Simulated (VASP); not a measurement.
Input of a VASP 6.6.1 run:

Contents of INCAR:

```
PREC     = Accurate       # precision mode
ENCUT    = 520            # plane-wave cutoff, eV
EDIFF    = 1E-6           # SCF threshold, eV
ISMEAR   = 0              # smearing method
SIGMA    = 0.05           # smearing width, eV
LREAL    = F              # projectors in reciprocal space
LASPH    = T              # aspherical terms in the spheres
NELM     = 200            # most SCF steps
ALGO     = Normal         # electronic algorithm
ISIF     = 2              # what is computed and relaxed
LWAVE    = F              # write WAVECAR
LCHARG   = T              # write CHGCAR
ISPIN    = 2              # spin polarisation
MAGMOM   = 0 0 0 0 0 0 0 0 0 0 0 0 0 0 0 0 0 0 0 # initial moments
LORBIT   = 11             # projections on sites
GGA      = PE             # functional
LELF     = T              # ELF
LVHAR    = T            
NBANDS   = 58             # bands
GGA_COMPAT= F            
NELMDL   = -8
```

Contents of KPOINTS:

```
regular mesh
0
Gamma
  2 2 1
```

The input POSCAR:

```
C18F
1.0
    7.3980000000      0.0000000000      0.0000000000
   -3.6990000000      6.4068560000      0.0000000000
    0.0000000000      0.0000000000     13.0000000000
C F
18 1
Direct
    0.0058126364      0.0064922639      0.0725502308
    0.2277072530      0.1173931488      0.0734426923
    0.0057811197      0.3396544264      0.0725726923
    0.2276890039      0.4507099894      0.0734664615
    0.0064038017      0.6733901933      0.0727653846
    0.2281013285      0.7842515892      0.0722016154
    0.3392524595      0.0066341432      0.0726143077
    0.5612887190      0.1176296143      0.0726705385
    0.3385352656      0.3394782090      0.0781620000
    0.5616702257      0.4510057663      0.0784550000
    0.3392535622      0.6730351049      0.0726520000
    0.5612969614      0.7840070075      0.0726955385
    0.6724091906      0.0063798843      0.0722326923
    0.8941354366      0.1172422168      0.0727370000
    0.6727259743      0.3399339707      0.0736424615
    0.8946050564      0.4509611266      0.0726380000
    0.6727155380      0.6731212626      0.0736556154
    0.8945912653      0.7840176211      0.0726347692
    0.4508536996      0.3948763637      0.2359036154
```

Potentials or basis: VASP PAW PBE potentials, release 64 (C, F).

The run is started by

```console
$ cat potpaw_PBE.64/C/POTCAR potpaw_PBE.64/F/POTCAR > POTCAR
$ mpirun -np 1 vasp_std > vasp.out
```

Q: What does it give for the largest force?

A: 0.014 eV/Å.

Q: Estimate the net moment.

A: 0.00 μB per cell.

Forces on the atoms (eV/Å):
```
C    0.000  0.005  0.000
C   -0.008  0.007  0.003
C    0.007  0.009 -0.002
C    0.005 -0.010  0.004
C   -0.005 -0.001  0.001
C    0.004  0.004  0.000
C   -0.001 -0.008  0.000
C   -0.005  0.002 -0.002
C    0.013  0.001 -0.003
C    0.002  0.001  0.004
C   -0.004 -0.005 -0.002
C   -0.008 -0.002 -0.002
C    0.006  0.001  0.000
C   -0.012 -0.007  0.000
C   -0.002 -0.002 -0.003
C    0.001 -0.005  0.000
C   -0.004  0.004 -0.002
C    0.006  0.000  0.000
F    0.005  0.007  0.004
```

Caveat: the k points lie up to 0.49 Å⁻¹ apart; there is no dipole correction, which matters where the two faces differ; no moment was typed at the start, so none could form.

The PBE single point behind this (19 atoms in its input) took 26 min of wall time on one MPI rank of Intel Xeon 8259CL. The host was shared with other jobs.
